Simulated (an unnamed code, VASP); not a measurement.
Two plane-wave programs on Y

```
CELL_PARAMETERS angstrom
3.29127 0.00000 0.00000
0.00000 3.29127 0.00000
0.00000 0.00000 3.29127
ATOMIC_POSITIONS crystal
Y 0.00000 0.00000 0.00000
```

Alike in both runs: task relaxation of cell and atoms; functional r2SCAN; k mesh 10 × 10 × 10; occupations fermi-dirac, width 0.05 eV; collinear spin.

|  | VASP | unnamed code |
| --- | --- | --- |
| version | VASP 6.6.1 | unnamed code |
| potentials or method | VASP PAW PBE potentials, release 64 (Y_sv) | plane waves (500 eV) with PAW, scalar-relativistic |
| plane-wave cutoff (eV) | 600 | 500 |
| valence electrons in the cell | 11 | 11 |

VASP gave:

```
net moment per atom (μB)                                                      : 0.90
size of the moment on the site where the two differ most (μB)                 : 0.66
relaxed volume (Å³/atom)                                                      : 35.65
relaxed length of the cell vector where the two differ most in proportion (Å) : 3.291
```

**Question.** Which values does the unnamed code return?

**Answer.** net moment per atom (μB): 0.90; size of the moment on the site where the two differ most (μB): 0.58; relaxed volume (Å³/atom): 35.65; relaxed length of the cell vector where the two differ most in proportion (Å): 3.291.

VASP's potentials were made for PBE, not for r2SCAN. Site moments also hang on the region over which each program counts them.

Noted on VASP's run: the relaxation stopped at its first step, so nothing moved.

Cost of the runs:

|  | VASP | unnamed code |
| --- | --- | --- |
| wall time | not given | 3.2 s |
| run on | 1 core | 2 threads |
| processor | AMD EPYC 9R45 (Zen 5) | AMD EPYC 9R45 (Zen 5) |
| launch command | `mpirun -np 1 vasp_std > vasp.out` | `dft run input.yaml --threads 2 --pin off --max-ram 6144MiB --backend cpu --events-out ev --progress --plain --runs-dir out` |

Each time is that of a single run on a shared host, so it is rough. The unnamed code's time covers its whole relaxation, of 2 steps. The unnamed code was a development build.
